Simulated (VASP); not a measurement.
# Ba (P6_3/mmc) in VASP: single point with revPBE

Aim: the single point of Ba with revPBE.

All numbers are computed with VASP 6.6.1; they aren't measurements. Logs are shortened: lines on timing, memory, paths and dates and some standing lists are left out, and cuts for length are marked.

### 1 The cell of the first run

It takes space group P6_3/mmc (No. 194, hexagonal). The conventional cell has a = 4.555 Å, b = 4.555 Å, c = 7.499 Å, α = 90.00°, β = 90.00°, γ = 120.00°.

This isn't the form of Ba at room conditions, which is bcc.

### 2 Single point, revPBE

INCAR

```
PREC = Accurate
ENCUT = 520
EDIFF = 1E-6
ISMEAR = 0
SIGMA = 0.1
LREAL = F
LASPH = T
NELM = 60
ALGO = Fast
ISIF = 2
LWAVE = F
LCHARG = F
GGA = RE
NBANDS = 17
```

KPOINTS

```
regular mesh
0
Gamma
  12 12 6
```

POSCAR

```
Ba
1.0
    4.5548939353      0.0000000000      0.0000000000
   -2.2774469677      3.9446538595      0.0000000000
    0.0000000000      0.0000000000      7.4988410331
Ba
2
Direct
    0.3333333333      0.6666666667      0.2500000000
    0.6666666667      0.3333333333      0.7500000000
```

Potentials or basis: VASP PAW PBE potentials, release 64 (Ba_sv).

The run is started by

```console
cat potpaw_PBE.64/Ba_sv/POTCAR > POTCAR
mpirun -np 1 vasp_std > vasp.out
```

OUTCAR:

```text
PREC = Accurate
   ENCUT = 520
   EDIFF = 1E-6
   ISMEAR = 0
   LREAL = F
   LASPH = T
   NELM = 60
   ISIF = 2
   GGA = RE

 ion  position               nearest neighbor table
   1  0.333  0.667  0.250-   2 4.58   2 4.58   2 4.58   2 4.58   2 4.58   2 4.58
   2  0.667  0.333  0.750-   1 4.58   1 4.58   1 4.58   1 4.58   1 4.58   1 4.58

  LATTYP: Found a hexagonal cell.
 ALAT       =     4.5548939353
 C/A-ratio  =     1.6463261581

  Lattice vectors:

 A1 = (   4.5548939353,   0.0000000000,   0.0000000000)
 A2 = (  -2.2774469677,   3.9446538595,   0.0000000000)
 A3 = (   0.0000000000,   0.0000000000,   7.4988410331)

Analysis of symmetry for initial positions (statically):
=====================================================================
 Subroutine PRICEL returns:
 Original cell was already a primitive cell.

 Routine SETGRP: Setting up the symmetry group for a
 hexagonal supercell.

 Subroutine GETGRP returns: Found 24 space group operations
 (whereof 12 operations were pure point group operations)
 out of a pool of 24 trial point group operations.

The static configuration has the point symmetry D_3d.
 The point group associated with its full space group is D_6h.

Analysis of symmetry for dynamics (positions and initial velocities):
=====================================================================
 Subroutine PRICEL returns:
 Original cell was already a primitive cell.

 Routine SETGRP: Setting up the symmetry group for a
 hexagonal supercell.

 Subroutine GETGRP returns: Found 24 space group operations
 (whereof 12 operations were pure point group operations)
 out of a pool of 24 trial point group operations.

The dynamic configuration has the point symmetry D_3d.
 The point group associated with its full space group is D_6h.

 Subroutine INISYM returns: Found 24 space group operations
 (whereof 12 operations are pure point group operations),
 and found     1 'primitive' translations

----------------------------------------------------------------------------------------

                                     Primitive cell

  volume of cell :     134.7353

  direct lattice vectors                    reciprocal lattice vectors
     4.554893935  0.000000000  0.000000000     0.219544080  0.126753834  0.000000000
    -2.277446968  3.944653859  0.000000000     0.000000000  0.253507668  0.000000000
     0.000000000  0.000000000  7.498841033     0.000000000  0.000000000  0.133353940

  length of vectors
     4.554893935  4.554893935  7.498841033     0.253507668  0.253507668  0.133353940

  position of ions in fractional coordinates (direct lattice)
     0.333333333  0.666666667  0.250000000
     0.666666667  0.333333333  0.750000000

  ion indices of the primitive-cell ions
   primitive index   ion index
                 1           1
                 2           2

----------------------------------------------------------------------------------------

 KPOINTS: regular mesh

Automatic generation of k-mesh.
 Grid dimensions read from file:
 generate k-points for:   12   12    6

 Generating k-lattice:

  Cartesian coordinates                     Fractional coordinates (reciprocal lattice)
     0.018295340  0.010562819  0.000000000     0.083333333  0.000000000  0.000000000
     0.000000000  0.021125639  0.000000000     0.000000000  0.083333333  0.000000000
     0.000000000  0.000000000  0.022225657     0.000000000  0.000000000  0.166666667

  Length of vectors
     0.021125639  0.021125639  0.022225657

  Shift w.r.t. Gamma in fractional coordinates (k-lattice)
     0.000000000  0.000000000  0.000000000

 Subroutine IBZKPT returns following result:
 ===========================================

 Found     76 irreducible k-points:

 Following reciprocal coordinates:
            Coordinates               Weight
  0.000000  0.000000  0.000000      1.000000
  0.083333  0.000000  0.000000      6.000000
  0.166667  0.000000  0.000000      6.000000
  0.250000  0.000000  0.000000      6.000000
  0.333333  0.000000  0.000000      6.000000
  0.416667  0.000000  0.000000      6.000000
[... 16 lines left out ...]
  0.250000  0.000000  0.166667     12.000000
  0.333333  0.000000  0.166667     12.000000
 [... further k-points ...]
   k-points           NKPTS =     76   k-points in BZ     NKDIM =     76   number of bands    NBANDS=     17
   number of dos      NEDOS =    301   number of ions     NIONS =      2
   total plane-waves  NPLWV =  72576
   dimension x,y,z NGX =    36 NGY =   36 NGZ =   56
   dimension x,y,z NGXF=    72 NGYF=   72 NGZF=  112
   ions per type =               2
   NGX,Y,Z   is equivalent  to a cutoff of  13.14, 13.14, 12.41 a.u.
   NGXF,Y,Z  is equivalent  to a cutoff of  26.28, 26.28, 24.83 a.u.
 SYSTEM =  unknown system
   PREC   = accura    normal or accurate (medium, high low for compatibility)
   ISTART =      0    job   : 0-new  1-cont  2-samecut
   ICHARG =      2    charge: 1-file 2-atom 10-const
   ISPIN  =      1    spin polarized calculation?
   LNONCOLLINEAR =      F non collinear calculations
   LSORBIT =      F    spin-orbit coupling
   LASPH  =      T    aspherical Exc in radial PAW
   ENCUT  =  520.0 eV  38.22 Ry    6.18 a.u.   8.47  8.47 13.94*2*pi/ulx,y,z
   NELM   =     60;   NELMIN=  2; NELMDL= -5     # of ELM steps
   EDIFF  = 0.1E-05   stopping-criterion for ELM
   LREAL  =      F    real-space projection
   EDIFFG = 0.1E-04   stopping-criterion for IOM
   NSW    =      0    number of steps for IOM
   IBRION =     -1    ionic relax: 0-MD 1-quasi-New 2-CG
   NFREE  =      0    steps in history (QN), initial steepest desc. (CG)
   ISIF   =      2    stress and relaxation
   ISYM   =      2    0-nonsym 1-usesym 2-fastsym
   POTIM  = 0.5000    time-step for ionic-motion
   TEBEG  =    0.0;   TEEND  =   0.0 temperature during run
   PSTRESS=    0.0 pullay stress
   NELECT =      20.0000    total number of electrons
   NUPDOWN=      -1.0000    fix difference up-down
   EMIN   =  10.00;   EMAX   =-10.00  energy-range for DOS
   EFERMI =   0.00;   METHOD = LEGACY
   ISMEAR =     0;   SIGMA  =   0.10  broadening in eV -4-tet -1-fermi 0-gaus
   EFERMI_NEDOS =   21; number of points for ismear=-14 and -15
   IALGO  =     68    algorithm
   IMIX   =      4    mixing-type and parameters
     AMIX     =   0.40;   BMIX     =  1.00
     AMIX_MAG =   1.60;   BMIX_MAG =  1.00
  volume/ion in A,a.u.               =      67.37       454.62
  Fermi-wavevector in a.u.,A,eV,Ry     =   0.866811  1.638035 10.222890  0.751361
  Thomas-Fermi vector in A             =   1.985254
   LORBIT       =      0    0 simple, 1 ext, 2 COOP (PROOUT), +10 PAW based schemes
   GGA     = RE    functional components
   LHFCALC =     F    Hartree Fock is set to
   AEXX    =    0.0000 exact exchange contribution
   IVDW    =     0    specifies the selected vdW correction
   LEPSILON=     F    determine dielectric tensor
   LRPA    =     F    only Hartree local field effects (RPA)
 non-spin polarized calculation
 RMM-DIIS sequential band-by-band and
 Gauss-broadening in eV      SIGMA  =   0.10
  energy-cutoff  :      520.00
  volume of cell :      134.74
 maximum number of plane-waves:      3693
 NGX is ok and might be reduce to    36
   NGX = 17   NGY = 17   NGZ = 27

 number of electron      19.9999998 magnetization

 Free energy of the ion-electron system (eV)
  ---------------------------------------------------
  ext. energy  EPLUGINS =         0.00000000
  ---------------------------------------------------
  free energy    TOTEN  =        -3.41126264 eV

  energy without entropy =       -3.39430949  energy(sigma->0) =       -3.40278607

 E-fermi :   1.5421     XC(G=0):  -7.1155

 val. band max:        1.5378464959   @ k =   0.3333   0.2500   0.1667
 cond. band min:       1.5597111864   @ k =   0.3333   0.3333   0.1667
 fundamental gap:      0.0218646905
 Fermi energy:         1.5421314344

 k-point     1 :       0.0000    0.0000    0.0000
  band No.  band energies     occupation
      1     -27.5010      2.00000
      2     -27.4727      2.00000
      3     -12.8538      2.00000
      4     -12.5439      2.00000
      5     -12.5439      2.00000
      6     -12.4974      2.00000
[... 9 lines left out ...]
     16       3.6356      0.00000
     17       4.1481      0.00000

 k-point     2 :       0.0833    0.0000    0.0000
  band No.  band energies     occupation
      1     -27.4992      2.00000
      2     -27.4717      2.00000
      3     -12.8458      2.00000
      4     -12.5634      2.00000
      5     -12.5499      2.00000
      6     -12.5177      2.00000
[... 9 lines left out ...]
     16       3.7338      0.00000
     17       4.0369      0.00000

 k-point     3 :       0.1667    0.0000    0.0000
  band No.  band energies     occupation
      1     -27.4943      2.00000
      2     -27.4693      2.00000
      3     -12.8229      2.00000
      4     -12.6167      2.00000
      5     -12.5718      2.00000
      6     -12.5660      2.00000
[... 9 lines left out ...]
     16       3.6740      0.00000
     17       3.8041      0.00000

 k-point     4 :       0.2500    0.0000    0.0000
  band No.  band energies     occupation
      1     -27.4873      2.00000
      2     -27.4662      2.00000
      3     -12.7886      2.00000
      4     -12.6892      2.00000
      5     -12.6429      2.00000
      6     -12.5870      2.00000
[... 9 lines left out ...]
     16       4.0348      0.00000
     17       4.1475      0.00000
[... 343 lines left out ...]
      1     -27.4926      2.00000
      2     -27.4710      2.00000
      3     -12.8060      2.00000
      4     -12.6112      2.00000
      5     -12.5859      2.00000
      6     -12.5622      2.00000
[... 9 lines left out ...]
     16       3.8358      0.00000
     17       4.1149      0.00000

 k-point    23 :       0.2500    0.0000    0.1667
  band No.  band energies     occupation
      1     -27.4859      2.00000
      2     -27.4676      2.00000
      3     -12.7833      2.00000
      4     -12.6774      2.00000
      5     -12.6534      2.00000
      6     -12.5827      2.00000
[... 9 lines left out ...]
     16       4.1459      0.00000
     17       4.1941      0.00000

 k-point    24 :       0.3333    0.0000    0.1667
  band No.  band energies     occupation
      1     -27.4787      2.00000
      2     -27.4646      2.00000
      3     -12.7882      2.00000
      4     -12.7311      2.00000
      5     -12.6983      2.00000
      6     -12.6027      2.00000
[... 9 lines left out ...]
     16       4.5568      0.00000
     17       4.7067      0.00000

 [... further k-points ...]
[... 5 lines left out ...]
  --------------------------------------------------------------------------------------
  -------------------------------------------------------------------------------------
  Total        0.0449967      0.0449967      0.0637436     -0.0000000      0.0000000      0.0000000
  in kB        0.5350689      0.5350689      0.7579941     -0.0000000      0.0000000      0.0000000
  external PRESSURE =       0.6093773 kB  Pullay stress =       0.0000000 kB

 VOLUME and BASIS-vectors are now :
 -----------------------------------------------------------------------------
  energy-cutoff  :      520.00
  volume of cell :      134.74
      direct lattice vectors                 reciprocal lattice vectors
     4.554893935  0.000000000  0.000000000     0.219544080  0.126753834  0.000000000
    -2.277446968  3.944653859  0.000000000     0.000000000  0.253507668  0.000000000
     0.000000000  0.000000000  7.498841033     0.000000000  0.000000000  0.133353940

 POSITION                                       TOTAL-FORCE (eV/Angst)
 -----------------------------------------------------------------------------------
     -0.00000      2.62977      1.87471        -0.000000     -0.000000      0.000000
      2.27745      1.31488      5.62413         0.000000      0.000000      0.000000
 -----------------------------------------------------------------------------------
    total drift:                                0.000000     -0.000000      0.000000

  FREE ENERGIE OF THE ION-ELECTRON SYSTEM (eV)
  ---------------------------------------------------
  free  energy   TOTEN  =        -3.4112626441 eV

  energy  without entropy=       -3.3943094927  energy(sigma->0) =       -3.40278607
```

It took 4 min on 1 thread of Oxide Virtual Turin-like, shared host; peak memory 0.3 GiB.

Results:

```yaml
Free_energy: -3.4113 eV
Pressure: 0.1 GPa
Band_gap_on_the_k_mesh: zero (bands 10 and 11 overlap by 0.31 eV)
```

Caveat: the PAW data sets were made with another functional, which shifts forces and pressure a little; spin-orbit coupling is left out, which moves the levels of the heavy elements.

The gap in the log of VASP goes by the Fermi energy; the results here count the filled bands.